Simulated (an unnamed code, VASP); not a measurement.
This is a calculation of CdSe for VASP 6.6.1.

The input POSCAR:

```
CdSe
1.0
    0.0000000000      3.0702711986      3.0702711986
    3.0702711986      0.0000000000      3.0702711986
    3.0702711986      3.0702711986      0.0000000000
Cd Se
1 1
Direct
    0.0000000000      0.0000000000      0.0000000000
    0.2500000000      0.2500000000      0.2500000000
```

The input INCAR.step1:

```
SYSTEM = CdSe
  PREC = Accurate
  ENCUT = 600
  EDIFF = 1E-5
  ISMEAR = -1
  SIGMA = 0.05
  LREAL = .FALSE.
  LASPH = .TRUE.
  NELM = 100
  ALGO = Normal
  LWAVE = .TRUE.
  LCHARG = .FALSE.
  GGA = PE
  NBANDS = 16
```

File INCAR.step2:

```
SYSTEM = CdSe
  PREC = Accurate
  ENCUT = 600
  EDIFF = 1E-6
  ISMEAR = -1
  SIGMA = 0.05
  LREAL = .FALSE.
  LASPH = .TRUE.
  NELM = 100
  ALGO = Normal
  ISIF = 3
  LWAVE = .FALSE.
  LCHARG = .FALSE.
  GGA = PE
  LHFCALC = .TRUE.
  HFSCREEN = 0.2079
  PRECFOCK = Normal
  IBRION = 2
  NSW = 60
  EDIFFG = -0.01
  ISTART = 1
```

KPOINTS

```
Automatic mesh
0
G
  4 4 4
  0 0 0
```

Potentials or basis: VASP PAW PBE potentials, release 64 (Cd, Se).

Launch:

```bash
$ cat potpaw_PBE.64/Cd/POTCAR potpaw_PBE.64/Se/POTCAR > POTCAR
$ cp INCAR.step1 INCAR
$ mpirun -np 1 vasp_std > vasp.out
$ cp INCAR.step2 INCAR
$ mpirun -np 1 vasp_std > vasp.out
```

Task: Set up the same calculation for the unnamed code. Potentials there: unnamed-code PAW.

Result: As run (the cutoff follows the program's own potentials):

Contents of input.yaml:

```yaml
crystal:
  lattice:
    - [0.0, 3.0702711986, 3.0702711986]
    - [3.0702711986, 0.0, 3.0702711986]
    - [3.0702711986, 3.0702711986, 0.0]
  atoms:
    - { symbol: Cd, position: [0.0, 0.0, 0.0] }
    - { symbol: Se, position: [0.25, 0.25, 0.25] }
hamiltonian:
  xc: hse06
  pseudopotentials: { kind: paw }
kpoints:
  mp_grid: { grid: [4, 4, 4] }
scf:
  occupations: { method: fermi_dirac, width: 0.05 }
output:
  forces: true
  stress: true
  eigenvalues: true
relax:
  f_tol: 0.01
  max_steps: 40
  cell: { stress_tol: 0.05 }
```

Potentials or basis: unnamed-code PAW.

Launch:

```sh
$ dft run input.yaml --threads 2 --pin off --max-ram 5632MiB --backend cpu --events-out ev --progress --plain --runs-dir out
```

Both were run:

|  | VASP | unnamed code | unnamed code less VASP |
| --- | --- | --- | --- |
| gap on the k mesh at the Fermi level, each at its own relaxed structure (eV) | 1.48 | 1.48 | +0.004 |
| relaxed volume (Å³/atom) | 29.16 | 29.08 | -0.075 |
| relaxed length of the cell vector where the two differ most in proportion (Å) | 4.353 | 4.349 | -0.0037 |

VASP's potentials hold 18 valence electrons a cell and the unnamed code's 36, so a difference there can come from the potentials and not from the codes.

The k mesh is coarse, so the values compare programs but aren't converged. Noted on the unnamed code's run: the plane-wave basis is chosen anew once the cell has moved, so the energies of steps on either side of that aren't comparable.

Cost of the runs:

|  | VASP | unnamed code |
| --- | --- | --- |
| wall time | not given | 55 s |
| run on | 1 core | 2 threads |
| processor | Intel Xeon Platinum 8488C (Sapphire Rapids) | Intel Xeon at 2.7 GHz |
| launch command | `mpirun -np 1 vasp_std > vasp.out` | `dft run input.yaml --threads 2 --pin off --max-ram 5632MiB --backend cpu --events-out ev --progress --plain --runs-dir out` |

Each run was timed once on a host shared with other jobs, which can slow it. The unnamed code's time covers its whole relaxation, of 4 steps. The unnamed code was a development build. These times show the scale of the cost.
